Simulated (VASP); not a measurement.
Ga2TeAs2:

```
Ga Te As
1.0
     4.44282    0.00000    0.00000
     0.00000    4.44282    0.00000
     0.00000    0.00000    5.96988
Ga Te As
2 1 2
Direct
  0.50000 0.50000 0.70532
  0.50000 0.50000 0.29468
  0.00000 0.00000 0.00000
  0.50000 0.00000 0.50000
  0.00000 0.50000 0.50000
```

```yaml
Program: VASP 6.6.1
Task: relaxation of cell and atoms
Functional: PBE
Potentials_or_basis: VASP PAW PBE potentials, release 64 (Ga_d, Te, As)
Cutoff: 500 eV
k_mesh: 4 × 4 × 4
Occupations: gaussian, width 0.1 eV
Spin: no spin polarisation
```

At the start: pressure 6.8 GPa; volume 23.57 Å³/atom.

Problem. Where does the relaxation end?

Solution. Over 22 steps the energy falls by 561.5 meV/atom and the volume is 22.39 Å³/atom (-5.0 %); space group P4/mmm (No. 123, to 0.05 Å).

The path:
| step | energy change (eV) | largest force (eV/Å) | pressure (GPa) | volume (Å³) |
| --- | --- | --- | --- | --- |
| 1 | 0.0000 | 3.4319 | 6.79 | 117.84 |
| 2 | -0.7320 | 0.9437 | -3.65 | 135.71 |
| 3 | -0.7369 | 1.0439 | -2.97 | 133.85 |
| 4 | -1.0503 | 1.3542 | -2.60 | 127.59 |
| 5 | -1.9182 | 0.9232 | 0.83 | 109.86 |
| 6 | 5.0658 | 21.8219 | 59.01 | 79.00 |
| 7 | -1.9232 | 0.9634 | 1.49 | 108.65 |
| 8 | -1.8153 | 0.7690 | 8.51 | 97.83 |
| 9 | -1.9821 | 0.5380 | 3.33 | 104.90 |
| 10 | -2.1524 | 0.2823 | 2.45 | 104.96 |
| 11 | -2.2094 | 1.1751 | 2.35 | 104.87 |
| 12 | -2.4014 | 1.1838 | 0.72 | 108.43 |
| 13 | -2.5259 | 1.1880 | -0.20 | 111.78 |
| 14 | -2.4034 | 1.0244 | -0.08 | 117.49 |
| 15 | -2.5422 | 1.1865 | -0.51 | 113.70 |
| 16 | -2.6693 | 0.8292 | -0.14 | 112.35 |
| 17 | -2.7853 | 0.2232 | 1.29 | 109.51 |
| 18 | -2.7873 | 0.1485 | 1.56 | 109.11 |
| 19 | -2.8019 | 0.0228 | -0.95 | 113.84 |
| 20 | -2.8069 | 0.0640 | -0.18 | 112.21 |
| 21 | -2.8069 | 0.0657 | -0.12 | 112.14 |
| 22 | -2.8077 | 0.0385 | -0.05 | 111.97 |

Final structure:
```xyz
5
Lattice="3.8365 0.0000 0.0000 0.0000 3.8365 0.0000 0.0000 0.0000 7.6072" Properties=species:S:1:pos:R:3 pbc="T T T"
Ga    1.9182    1.9182    6.0115
Ga    1.9182    1.9182    1.5958
Te    0.0000    0.0000    0.0000
As    1.9182    0.0000    3.8036
As    0.0000    1.9182    3.8036
```

Cost: the PBE cell relaxation behind this (5 atoms in its input) took 18 min (wall time) on one MPI rank of AMD EPYC 7R43 (Zen 3). The command was `mpirun -np 1 vasp_std > vasp.out`. The host was shared with other jobs.
